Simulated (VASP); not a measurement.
A run of VASP 6.6.1 is set up as follows.

File INCAR:

```
ALGO = Fast
EDIFF = 1E-6
ENCUT = 520
GGA = PE
ISIF = 2
ISMEAR = 0
LASPH = T
LCHARG = F
LREAL = F
LWAVE = F
NBANDS = 47
NELM = 80
PREC = Accurate
SIGMA = 0.2
```

File KPOINTS:

```
k-points
0
Gamma
  8 4 4
```

Contents of POSCAR:

```
TiIn2
1.0
   -0.0003541916     -3.0346488340      0.0000725537
   -6.0692829701     -0.0007124595      0.0000045176
   -0.0013592297     -0.0000238363     -7.1778120769
Ti In
2 4
Direct
    1.0000041596      1.0000053675      0.0000046255
    0.9999566796      0.5000027525     -0.0000023507
    0.4999883297      0.7501059466      0.7039239559
    0.4999997869      0.2501072412      0.7039237462
    0.4999945666      0.7498894874      0.2960734216
    0.5000564776      0.2498892049      0.2960766018
```

Potentials or basis: VASP PAW PBE potentials, release 64 (Ti_sv, In_d).

Run with:

```bash
$ cat potpaw_PBE.64/Ti_sv/POTCAR potpaw_PBE.64/In_d/POTCAR > POTCAR
$ mpirun -np 1 vasp_std > vasp.out
```

(1) Predict the band gap on the k mesh.

(2) Predict the pressure.

Results:

(1) zero (bands 38 and 39 overlap by 0.72 eV).

(2) -0.1 GPa.

Caveat: spin-orbit coupling is left out, which moves the levels of the heavy elements.

The PBE single point behind this (6 atoms in its input) took 11 min of wall time on one MPI rank of Intel Xeon 6975P-C (Granite Rapids). The host was shared with other jobs.
